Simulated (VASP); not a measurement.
**HfB: single point with PBE**

The system is HfB.

```xyz
2
Lattice="0.0000 2.4173 2.4173 2.4173 0.0000 2.4173 2.4173 2.4173 0.0000" Properties=species:S:1:pos:R:3 pbc="T T T"
Hf    2.4173    2.4173    2.4173
B     0.0000    0.0000    0.0000
```

```json
{
  "Program": "VASP 6.6.1",
  "Task": "single point",
  "Functional": "PBE",
  "Potentials or basis": "VASP PAW PBE potentials, release 64 (Hf_pv, B)",
  "Cutoff": "500 eV",
  "k mesh": "12 × 12 × 12",
  "Occupations": "gaussian, width 0.05 eV",
  "Spin": "no spin polarisation"
}
```

```yaml
Pressure: -0.1 GPa
Band_gap_on_the_k_mesh: zero (an odd number of electrons rules out a gap without spin polarisation)
```

Levels at points of the mesh, in eV from the Fermi level:
```
           k point  band 5  band 6  band 7  band 8  band 9  band 10
(0.00, 0.00, 0.00)    2.02    2.02    2.02    3.54    3.54     3.54
(0.50, 0.00, 0.00)   -4.52   -1.18   -1.18    5.62    5.62     6.44
(0.50, 0.50, 0.00)   -1.28   -0.81    1.91    1.91    5.36     6.74
```

Wall time 25 s on 1 thread of Intel Xeon 8481C, with other jobs on the host, peak memory 0.17 GiB.

Caveat: spin-orbit coupling is left out, which moves the levels of the heavy elements; an odd number of electrons without spin polarisation forces a metal; a magnetic or distorted state may lie lower.
